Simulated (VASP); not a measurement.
Input of a VASP 6.6.1 run:

INCAR

```
SYSTEM = Hf5S3
PREC     = Accurate       ! precision mode
ENCUT    = 500            ! plane-wave cutoff, eV
EDIFF    = 1E-6           ! SCF threshold, eV
ISMEAR   = 0              ! smearing method
SIGMA    = 0.2            ! smearing width, eV
LREAL    = .False.        ! projectors in reciprocal space
LASPH    = .True.         ! aspherical terms in the spheres
NELM     = 120            ! most SCF steps
ALGO     = Normal         ! electronic algorithm
ISIF     = 2              ! what is computed and relaxed
LWAVE    = .False.        ! write WAVECAR
LCHARG   = .False.        ! write CHGCAR
GGA      = PE             ! functional
NBANDS   = 44             ! bands
GGA_COMPAT= .False.
```

File KPOINTS:

```
regular mesh
0
Gamma
  4 4 3
  0 0 0
```

File POSCAR:

```
Hf5S3
1.0
    6.2951094874      0.0000000000      0.0000000000
   -3.1475547437      5.4517247357      0.0000000000
    0.0000000000      0.0000000000      5.0796288894
Hf S
5 3
Direct
    0.5000000000      0.0000000000      0.0000000000
    0.0000000000      0.5000000000      0.0000000000
    0.5000000000      0.5000000000      0.0000000000
    0.0000000000      0.0000000000      0.0000000000
    0.0000000000      0.0000000000      0.5000000000
    0.5000000000      0.0000000000      0.5000000000
    0.0000000000      0.5000000000      0.5000000000
    0.5000000000      0.5000000000      0.5000000000
```

Potentials or basis: VASP PAW PBE potentials, release 64 (Hf_pv, S).

Run with:

```sh
$ cat potpaw_PBE.64/Hf_pv/POTCAR potpaw_PBE.64/S/POTCAR > POTCAR
$ mpirun -np 1 vasp_std > vasp.out
```

Question: Predict the pressure.

Answer: -0.2 GPa.

Question: Estimate the band gap on the k mesh.

Answer: Zero (bands 34 and 35 overlap by 0.36 eV).

Caveat: the k points lie up to 0.41 Å⁻¹ apart; spin-orbit coupling is left out, which moves the levels of the heavy elements.

The PBE single point behind this (8 atoms in its input) took 2.5 min on one MPI rank of Intel Xeon 8259CL. The host was shared, so the time is rough.
